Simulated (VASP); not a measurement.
Set up this calculation in VASP 6.6.1, as the native input.

```
Task                   : single point
Functional             : LDA
Potentials or basis    : VASP PAW LDA potentials, release 64 (C, H)
Cutoff                 : 520 eV
k mesh                 : 4 × 4 × 1
Occupations            : gaussian, width 0.05 eV
Spin                   : no spin polarisation
Dipole correction      : yes
Further INCAR settings : LREAL = Auto; ALGO = Normal; EDIFF = 1e-06; NBANDS = 108
```

The structure of HC20 lies in POSCAR:

```
HC20
1.0
    7.2015518731      0.0000000000      0.0000000000
   -3.3194130427      7.7907812636      0.0000000000
    0.0000000000      0.0000000000     22.7916832250
C H
40 2
Direct
    0.2501129010      0.1667043003      0.1755026147
    0.2501129010      0.6667043003      0.1755026147
    0.7501129009      0.1667043003      0.1755026147
    0.7501129009      0.6667043003      0.1755026147
    0.2498870990      0.3332956997      0.1755026147
    0.2498870990      0.8332956997      0.1755026147
    0.7498870990      0.3332956997      0.1755026147
    0.7498870990      0.8332956997      0.1755026147
    0.2501129010      0.4167043003      0.2291325538
    0.2501129010      0.9167043003      0.2291325538
    0.7501129009      0.4167043003      0.2291325538
    0.7501129009      0.9167043003      0.2291325538
    0.2498870990      0.0832956997      0.2291325538
    0.2498870991      0.5832956997      0.2291325538
    0.7498870990      0.0832956997      0.2291325538
    0.7498870990      0.5832956997      0.2291325538
    0.2500458055      0.1676520614      0.2827258575
    0.2500458055      0.6676520614      0.2827258575
    0.7500458055      0.1676520614      0.2827258575
    0.7500458055      0.6676520614      0.2827258575
    0.2499541945      0.3323479386      0.2827258575
    0.2499541945      0.8323479386      0.2827258575
    0.7499541945      0.3323479386      0.2827258575
    0.7499541945      0.8323479386      0.2827258575
    0.2500622594      0.4183368654      0.3365410697
    0.2500622594      0.9183368654      0.3365410697
    0.7500622594      0.4183368654      0.3365410697
    0.7500622594      0.9183368654      0.3365410697
    0.2499377406      0.0816631346      0.3365410697
    0.2499377406      0.5816631346      0.3365410697
    0.7499377406      0.0816631346      0.3365410697
    0.7499377406      0.5816631346      0.3365410697
    0.2501903787      0.1771682769      0.3857408485
    0.2501903787      0.6771682769      0.3857408485
    0.7501903787      0.1771682769      0.3857408485
    0.7501903787      0.6771682769      0.3857408485
    0.2498096213      0.3228317231      0.3857408485
    0.2498096213      0.8228317231      0.3857408485
    0.7498096213      0.3228317231      0.3857408485
    0.7498096213      0.8228317231      0.3857408485
    0.9998096213      0.1908714487      0.4054848926
    0.9998096213      0.4547919974      0.4054848926
```

One way to write it, as run:

INCAR

```
SYSTEM = HC20
ALGO = Normal
DIPOL = 0.5 0.5 0.288
EDIFF = 1E-6
ENCUT = 520
GGA = CA
IDIPOL = 3
ISIF = 2
ISMEAR = 0
LASPH = .TRUE.
LCHARG = .TRUE.
LDIPOL = .TRUE.
LELF = .TRUE.
LREAL = Auto
LUSENCCL = .FALSE.
LVACPOTAV = .TRUE.
LVHAR = .TRUE.
LWAVE = .FALSE.
NBANDS = 108
NELM = 80
PREC = Accurate
SIGMA = 0.05
```

KPOINTS

```
k-points
0
G
  4 4 1
  0 0 0
```

Potentials or basis: VASP PAW LDA potentials, release 64 (C, H).

Run with:

```sh
$ cat potpaw_LDA.64/C/POTCAR potpaw_LDA.64/H/POTCAR > POTCAR
$ mpirun -np 1 vasp_std > vasp.out
```

Results of the run:

| Item | Value |
| --- | --- |
| Largest force | 7.240 eV/Å |
| Band gap on the k mesh | 0.05 eV (least direct gap 0.10 eV) |

Run time: 5.5 min on 1 × NVIDIA H100 80GB with 1 thread of AMD EPYC 7R13 Processor (Zen 3), with other jobs on the host, peak memory 2.3 GiB.
